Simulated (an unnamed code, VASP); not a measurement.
This is a calculation of TiSe for the unnamed code.

File input:

```
crystal:
  lattice:
    - [3.40340081, 0.0, 0.0]
    - [0.0, 3.40340081, 0.0]
    - [0.0, 0.0, 3.40340081]
  atoms:
    - { symbol: Ti, position: [0.0, 0.0, 0.0] }
    - { symbol: Se, position: [0.5, 0.5, 0.5] }
hamiltonian:
  xc: { exchange: pbe, correlation: pbe, exx: { coeff: 0.15, omega: 0.2 } }
  pseudopotentials: { kind: paw }
kpoints:
  mp_grid: { grid: [4, 4, 4] }
scf:
  occupations: { method: fermi_dirac, width: 0.05 }
output:
  forces: true
  stress: true
  eigenvalues: true
```

Q: Set up the same calculation for VASP 6.6.1. Potentials there: VASP PAW PBE potentials, release 64 (Ti_sv, Se).

A: As run (the cutoff follows the program's own potentials):

The input POSCAR:

```
TiSe
1.0
    3.4034008100      0.0000000000      0.0000000000
    0.0000000000      3.4034008100      0.0000000000
    0.0000000000      0.0000000000      3.4034008100
Ti Se
1 1
Direct
    0.0000000000      0.0000000000      0.0000000000
    0.5000000000      0.5000000000      0.5000000000
```

Contents of INCAR.step1:

```
ALGO     = Normal         # electronic algorithm
EDIFF    = 1E-5           # SCF threshold, eV
ENCUT    = 520            # plane-wave cutoff, eV
GGA      = PE             # functional
ISIF     = 2              # what is computed and relaxed
ISMEAR   = -1             # smearing method
LASPH    = True           # aspherical terms in the spheres
LCHARG   = False          # write CHGCAR
LREAL    = False          # projectors in reciprocal space
LWAVE    = True           # write WAVECAR
NBANDS   = 16             # bands
NELM     = 80             # most SCF steps
PREC     = Accurate       # precision mode
SIGMA    = 0.05           # smearing width, eV
```

The input INCAR.step2:

```
AEXX     = 0.15           # exact-exchange fraction
ALGO     = Normal         # electronic algorithm
EDIFF    = 1E-7           # SCF threshold, eV
ENCUT    = 520            # plane-wave cutoff, eV
GGA      = PE             # functional
HFSCREEN = 0.2            # screening, 1/A
ISIF     = 2              # what is computed and relaxed
ISMEAR   = -1             # smearing method
ISTART   = 1            
LASPH    = True           # aspherical terms in the spheres
LCHARG   = False          # write CHGCAR
LHFCALC  = True           # exact exchange
LREAL    = False          # projectors in reciprocal space
LWAVE    = False          # write WAVECAR
NBANDS   = 16             # bands
NELM     = 80             # most SCF steps
PREC     = Accurate       # precision mode
PRECFOCK = Normal       
SIGMA    = 0.05           # smearing width, eV
```

Contents of KPOINTS:

```
k-points
0
Gamma
  4 4 4
```

Potentials or basis: VASP PAW PBE potentials, release 64 (Ti_sv, Se).

Run with:

```bash
$ cat potpaw_PBE.64/Ti_sv/POTCAR potpaw_PBE.64/Se/POTCAR > POTCAR
$ cp INCAR.step1 INCAR
$ mpirun -np 1 vasp_std > vasp.out
$ cp INCAR.step2 INCAR
$ mpirun -np 1 vasp_std > vasp.out
```

Both were run:

|  | VASP | unnamed code | unnamed code less VASP |
| --- | --- | --- | --- |
| gap on the k mesh at the Fermi level (eV) | none | none | - |
| pressure (GPa) | -15.3 | -15.2 | +0.05 |

VASP's potentials were made for PBE, not for PBE-based screened hybrid. A gap of «none» marks a metal or a gap that the smearing closes. VASP's potentials hold 18 valence electrons a cell and the unnamed code's 28, so a difference there can come from the potentials and not from the codes.

The k mesh is coarse, so the values compare programs but aren't converged.

Cost of the runs:

- unnamed code: 12 s of wall time on 1 NVIDIA H100 GPU, with 2 threads of an AMD EPYC 7R13 (Zen 3).

Each run was timed once on a shared host, so it is rough. A time includes anything else that the run computed. The unnamed code was a development build.
